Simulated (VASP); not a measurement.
Write the native input for VASP 6.6.1 that does the following.

```yaml
Task: single point
Functional: PBE
Potentials_or_basis: VASP PAW PBE potentials, release 64 (Be, Cl)
Cutoff: 600 eV
k_mesh: 7 × 7 × 3
Occupations: gaussian, width 0.2 eV
Spin: no spin polarisation
Dipole_correction: no
Further_INCAR_settings: ALGO = Normal; EDIFF = 1e-06; NBANDS = 14
```

The structure of Be3Cl lies in POSCAR:

```
Be3Cl
1.0
    3.0913964441     -0.0000000027      0.0000000000
   -1.5456982197      2.6772278551      0.0000000000
    0.0000000000      0.0000000000      7.9370127951
Be Cl
3 1
Direct
    0.0000000000      0.0000000000      0.2462931051
    0.0000000000      0.0000000000      0.7537068949
    0.0000000000      0.0000000000      0.5000000000
    0.0000000000      0.0000000000      0.0000000000
```

The cell was generated, and may not be a known phase.

These files were run (other wordings do the same):

INCAR

```
PREC     = Accurate       # precision mode
ENCUT    = 600            # plane-wave cutoff, eV
EDIFF    = 1E-6           # SCF threshold, eV
ISMEAR   = 0              # smearing method
SIGMA    = 0.2            # smearing width, eV
LREAL    = False          # projectors in reciprocal space
LASPH    = True           # aspherical terms in the spheres
NELM     = 120            # most SCF steps
ALGO     = Normal         # electronic algorithm
ISIF     = 2              # what is computed and relaxed
LWAVE    = False          # write WAVECAR
LCHARG   = False          # write CHGCAR
GGA      = PE             # functional
NBANDS   = 14             # bands
GGA_COMPAT= False
```

KPOINTS

```
regular mesh
0
Gamma
  7 7 3
```

Potentials or basis: VASP PAW PBE potentials, release 64 (Be, Cl).

The run is started by

```sh
$ cat potpaw_PBE.64/Be/POTCAR potpaw_PBE.64/Cl/POTCAR > POTCAR
$ mpirun -np 1 vasp_std > vasp.out
```

Results of the run:

The pressure is 0.1 GPa. The largest force is 0.005 eV/Å. The band gap on the k mesh is zero (an odd number of electrons rules out a gap without spin polarisation).

Run time: 15 s on 1 thread of Intel(R) Xeon(R) Processor (Emerald Rapids), with other jobs on the host, peak memory 0.21 GiB.
